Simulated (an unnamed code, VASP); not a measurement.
**One calculation of NaCdCl3, two programs**

File INCAR:

```
SYSTEM = NaCdCl3
  PREC = Accurate
  ENCUT = 520
  EDIFF = 1E-6
  ISMEAR = -1
  SIGMA = 0.02
  LREAL = .FALSE.
  LASPH = .TRUE.
  NELM = 80
  ALGO = Normal
  ISIF = 2
  LWAVE = .FALSE.
  LCHARG = .FALSE.
  GGA = PE
  NBANDS = 28
```

Contents of KPOINTS:

```
regular mesh
0
G
  6 6 6
  0 0 0
```

POSCAR

```
NaCdCl3
1.0
    5.0381224168      0.0000000000      0.0000000000
    0.0000000000      5.0381224168      0.0000000000
    0.0000000000      0.0000000000      5.2548695669
Na Cd Cl
1 1 3
Direct
    0.0000000000      0.0000000000      0.0000000000
    0.5000000000      0.5000000000      0.5000000000
    0.5000000000      0.5000000000      0.0000000000
    0.5000000000      0.0000000000      0.5000000000
    0.0000000000      0.5000000000      0.5000000000
```

Input for the unnamed code:

```yaml
crystal:
  lattice:
    - [5.0381224168, 0.0, 0.0]
    - [0.0, 5.0381224168, 0.0]
    - [0.0, 0.0, 5.2548695669]
  atoms:
    - { symbol: Na, position: [0.0, 0.0, 0.0] }
    - { symbol: Cd, position: [0.5, 0.5, 0.5] }
    - { symbol: Cl, position: [0.5, 0.5, 0.0] }
    - { symbol: Cl, position: [0.5, 0.0, 0.5] }
    - { symbol: Cl, position: [0.0, 0.5, 0.5] }
kpoints:
  mp_grid: { grid: [6, 6, 6] }
  band_path:
    path: [[0.0, 0.0, 0.0], [0.0, 0.5, 0.0], [0.5, 0.5, 0.0], [0.5, 0.5, 0.5]]
    npoints: 1
hamiltonian:
  xc: pbe
scf:
  occupations: { method: fermi_dirac, width: 0.02 }
  n_extra_bands: 5
output:
  forces: true
  stress: true
  eigenvalues: true
  write_density: true
  write_potential: true
  elf: true
  volumetric_format: npy
```

Change from the starting cell: epitaxial_xy strain -2.5%.

Alike in both runs: task single point; functional PBE; k mesh 6 × 6 × 6; occupations fermi-dirac, width 0.02 eV; no spin polarisation.

|  | VASP | unnamed code |
| --- | --- | --- |
| version | VASP 6.6.1 | unnamed code |
| potentials or method | VASP PAW PBE potentials, release 64 (Na_pv, Cd, Cl) | plane waves, PAW |
| plane-wave cutoff (eV) | 520 | 420 |
| valence electrons in the cell | 40 | 50 |

|  | VASP | unnamed code | unnamed code less VASP |
| --- | --- | --- | --- |
| gap on the k mesh at the Fermi level (eV) | 1.83 | 1.84 | +0.009 |
| pressure (GPa) | 2.6 | 2.4 | -0.18 |
| traceless stress, the component that is largest in VASP (GPa) | -1.43 | -1.37 | +0.058 |

The functional is the same, so the differences come from potentials, cutoffs and numerics. VASP's potentials hold 40 valence electrons a cell and the unnamed code's 50, so a difference there can come from the potentials and not from the codes.

Cost of the runs:

|  | unnamed code | VASP |
| --- | --- | --- |
| wall time | 5.3 s | not given |
| run on | 2 threads | 1 core |
| processor | not recorded | AMD EPYC 9R45 (Zen 5) |
| launch command | `dft run input.yaml --threads 2 --pin off --max-ram 2211MiB --backend cpu --events-out ev --progress --plain --runs-dir out` | `mpirun -np 1 vasp_std > vasp.out` |

Each run was timed once on a host shared with other jobs, which can slow it. A time includes anything else that the run computed. The unnamed code was a development build.
